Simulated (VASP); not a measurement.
# Ru2C5 in VASP: a series of runs, part 2 of 2

VASP 6.6.1. The steps go on from the part before.

## (3) Single point, PBE

This run uses another cell than the first one, of 15.61 Å³/atom.

INCAR reads:

```
PREC     = Accurate       # precision mode
ENCUT    = 600            # plane-wave cutoff, eV
EDIFF    = 1E-6           # SCF threshold, eV
ISMEAR   = 0              # smearing method
SIGMA    = 0.2            # smearing width, eV
LREAL    = False          # projectors in reciprocal space
LASPH    = True           # aspherical terms in the spheres
NELM     = 120            # most SCF steps
ALGO     = Normal         # electronic algorithm
ISIF     = 2              # what is computed and relaxed
LWAVE    = False          # write WAVECAR
LCHARG   = True           # write CHGCAR
GGA      = PE             # functional
LELF     = True           # ELF
LVHAR    = True         
NBANDS   = 33             # bands
GGA_COMPAT= False
```

KPOINTS reads:

```
Automatic mesh
0
Gamma
  5 5 3
```

POSCAR reads:

```
Ru2C5
1.0
    3.9837869614      0.0000000000      0.0000000000
   -1.9918934807      3.4500607118      0.0000000000
    0.0000000000      0.0000000000      7.9502162442
Ru C
2 5
Direct
    0.0000000000      0.0000000000      0.0000000000
    0.0000000000      0.0000000000      0.5000000000
    0.0000000000      0.0000000000      0.2308968228
    0.0000000000      0.0000000000      0.7691031772
    0.5000000000      0.0000000000      0.5000000000
    0.0000000000      0.5000000000      0.5000000000
    0.5000000000      0.5000000000      0.5000000000
```

Potentials or basis: VASP PAW PBE potentials, release 64 (Ru_pv, C).

Launch:

```sh
$ cat potpaw_PBE.64/Ru_pv/POTCAR potpaw_PBE.64/C/POTCAR > POTCAR
$ mpirun -np 1 vasp_std > vasp.out
```

It took 38 s on 1 thread of Intel Xeon 8481C, shared host; peak memory 0.25 GiB.

It converged, with:

| Quantity | Value |
| --- | --- |
| Free energy | -44.4635 eV |
| Pressure | 0.0 GPa |
| Largest force | 0.004 eV/Å |
| Band gap on the k mesh | zero (bands 24 and 25 overlap by 0.30 eV) |

Forces on the atoms (eV/Å):
```
Ru   0.000  0.000  0.000
Ru   0.000  0.000  0.000
C    0.000  0.000  0.004
C    0.000  0.000 -0.004
C    0.000  0.000  0.000
C    0.000  0.000  0.000
C    0.000  0.000  0.000
```

Levels at points of the mesh, in eV from the Fermi level:
| k point | band 20 | band 21 | band 22 | band 23 | band 24 | band 25 | band 26 | band 27 | band 28 | band 29 |
| --- | --- | --- | --- | --- | --- | --- | --- | --- | --- | --- |
| (0.00, 0.00, 0.00) | -2.25 | -1.64 | -0.49 | -0.49 | 0.20 | 0.31 | 0.31 | 0.81 | 0.81 | 1.75 |

Caveat: the k points lie up to 0.36 Å⁻¹ apart.

## (4) Single point, PBE

This run uses another cell than the first one, of 20.55 Å³/atom.

INCAR reads:

```
SYSTEM = Ru2C5
PREC = Accurate
ENCUT = 600
EDIFF = 1E-6
ISMEAR = 0
SIGMA = 0.2
LREAL = .False.
LASPH = .True.
NELM = 120
ALGO = Normal
ISIF = 2
LWAVE = .False.
LCHARG = .False.
GGA = PE
NBANDS = 33
GGA_COMPAT = .False.
```

KPOINTS reads:

```
regular mesh
0
Gamma
  4 4 4
  0 0 0
```

POSCAR reads:

```
Ru2C5
1.0
    6.5258501879      0.0000000000      0.0000000000
   -3.2629250939      5.6515520440      0.0000000000
    0.0000000000      0.0000000000      3.9009880646
Ru C
2 5
Direct
    0.3333333333      0.6666666667      0.0000000000
    0.6666666667      0.3333333333      0.0000000000
    0.3333333333      0.6666666667      0.5000000000
    0.6666666667      0.3333333333      0.5000000000
    0.4998340784      0.0000000000      0.0000000000
    0.0000000000      0.4998340784      0.0000000000
    0.5001659216      0.5001659216      0.0000000000
```

Potentials or basis: VASP PAW PBE potentials, release 64 (Ru_pv, C).

Launch:

```sh
$ cat potpaw_PBE.64/Ru_pv/POTCAR potpaw_PBE.64/C/POTCAR > POTCAR
$ mpirun -np 1 vasp_std > vasp.out
```

OUTCAR:

```text
SYSTEM = Ru2C5
   PREC = Accurate
   ENCUT = 600
   EDIFF = 1E-6
   ISMEAR = 0
   LREAL = .False.
   LASPH = .True.
   NELM = 120
   ISIF = 2
   GGA = PE

 ion  position               nearest neighbor table
   1  0.333  0.667  0.000-   5 1.88   6 1.88   7 1.88   3 1.95   3 1.95
   2  0.667  0.333  0.000-   5 1.88   6 1.88   7 1.88   4 1.95   4 1.95
   3  0.333  0.667  0.500-   1 1.95   1 1.95
   4  0.667  0.333  0.500-   2 1.95   2 1.95
   5  0.500  0.000  0.000-   1 1.88   2 1.88
[... 629 lines left out ...]
  -------------------------------------------------------------------------------------
  Total        0.1218619      0.1218619     -0.0945669      0.0000000     -0.0000000     -0.0000000
  in kB        1.3570598      1.3570598     -1.0531015      0.0000000     -0.0000000     -0.0000000
  external PRESSURE =       0.5536727 kB  Pullay stress =       0.0000000 kB

 VOLUME and BASIS-vectors are now :
 -----------------------------------------------------------------------------
  energy-cutoff  :      600.00
  volume of cell :      143.87
      direct lattice vectors                 reciprocal lattice vectors
     6.525850188  0.000000000  0.000000000     0.153236739  0.088471272  0.000000000
    -3.262925094  5.651552044  0.000000000     0.000000000  0.176942545  0.000000000
     0.000000000  0.000000000  3.900988065     0.000000000  0.000000000  0.256345311

 POSITION                                       TOTAL-FORCE (eV/Angst)
 -----------------------------------------------------------------------------------
     -0.00000      3.76770      0.00000         0.000000      0.000000      0.000000
      3.26293      1.88385      0.00000         0.000000      0.000000      0.000000
     -0.00000      3.76770      1.95049         0.000000      0.000000      0.000000
      3.26293      1.88385      1.95049         0.000000      0.000000      0.000000
      3.26184      0.00000      0.00000         0.000816      0.000000      0.000000
     -1.63092      2.82484      0.00000        -0.000408      0.000707      0.000000
      1.63200      2.82671      0.00000        -0.000408     -0.000707      0.000000
 -----------------------------------------------------------------------------------
    total drift:                                0.000000      0.000000     -0.000000

  FREE ENERGIE OF THE ION-ELECTRON SYSTEM (eV)
  ---------------------------------------------------
  free  energy   TOTEN  =       -50.3743544513 eV

  energy  without entropy=      -50.3048680861  energy(sigma->0) =      -50.33961127
```

OSZICAR:

```text
N       E                     dE             d eps       ncg     rms          rms(c)
DAV:   1     0.387435890796E+03    0.38744E+03   -0.28127E+04   896   0.148E+03
DAV:   2    -0.293409685312E+02   -0.41678E+03   -0.39454E+03   917   0.356E+02
DAV:   3    -0.566256281941E+02   -0.27285E+02   -0.26167E+02  1061   0.805E+01
DAV:   4    -0.574682089082E+02   -0.84258E+00   -0.83526E+00   990   0.139E+01
DAV:   5    -0.574957585824E+02   -0.27550E-01   -0.27531E-01  1111   0.223E+00    0.468E+01
DAV:   6    -0.570944094472E+02    0.40135E+00   -0.72400E+01   883   0.581E+01    0.182E+01
DAV:   7    -0.506870352347E+02    0.64074E+01   -0.29688E+01   821   0.428E+01    0.104E+01
DAV:   8    -0.504549923927E+02    0.23204E+00   -0.17326E+00   910   0.841E+00    0.354E+00
DAV:   9    -0.503862800011E+02    0.68712E-01   -0.22259E-01  1026   0.278E+00    0.131E+00
DAV:  10    -0.503746005567E+02    0.11679E-01   -0.46705E-02   907   0.139E+00    0.741E-01
DAV:  11    -0.503741978312E+02    0.40273E-03   -0.79632E-03   881   0.518E-01    0.180E-01
DAV:  12    -0.503744774514E+02   -0.27962E-03   -0.94408E-04   950   0.184E-01    0.557E-02
DAV:  13    -0.503744014134E+02    0.76038E-04   -0.19770E-04   873   0.839E-02    0.778E-02
DAV:  14    -0.503743688343E+02    0.32579E-04   -0.40582E-05   972   0.298E-02    0.108E-02
DAV:  15    -0.503743554268E+02    0.13407E-04   -0.14334E-05   954   0.201E-02    0.552E-03
DAV:  16    -0.503743544513E+02    0.97555E-06   -0.20514E-06   633   0.117E-02
   1 F= -.50374354E+02 E0= -.50339611E+02  d E =-.694864E-01
```

It took 84 s on 1 thread of Intel Xeon 8481C, shared host; peak memory 0.32 GiB.

Results:

```
Free energy            : -50.3744 eV
Pressure               : 0.1 GPa
Band gap on the k mesh : zero (bands 24 and 25 overlap by 0.91 eV)
```

Caveat: the k points lie up to 0.40 Å⁻¹ apart, too coarse for converged energies and pressures of a metal.

## (5) The runs side by side

| cell | k mesh | gap on the mesh (eV) | pressure (GPa) |
| --- | --- | --- | --- |
| a = 4.845, b = 4.845, c = 4.620 Å, angles 90.0, 90.0, 120.0°, 7 atoms, atomic positions A | 4 × 4 × 3 | none | 0.0 |
| a = 3.984, b = 3.984, c = 7.950 Å, angles 90.0, 90.0, 120.0°, 7 atoms, atomic positions B | 5 × 5 × 3 | none | 0.0 |
| a = 6.526, b = 6.526, c = 3.901 Å, angles 90.0, 90.0, 120.0°, 7 atoms, atomic positions C | 4 × 4 × 4 | none | 0.1 |

Alike in all rows: task single point; level PBE; potentials or basis VASP PAW PBE potentials, release 64 (Ru_pv, C); no spin polarisation; cutoff (eV) 600; smearing gaussian 0.2 eV.

Caveats: all runs use coarse meshes.

Absolute energies hang on the potentials; compare differences alone.
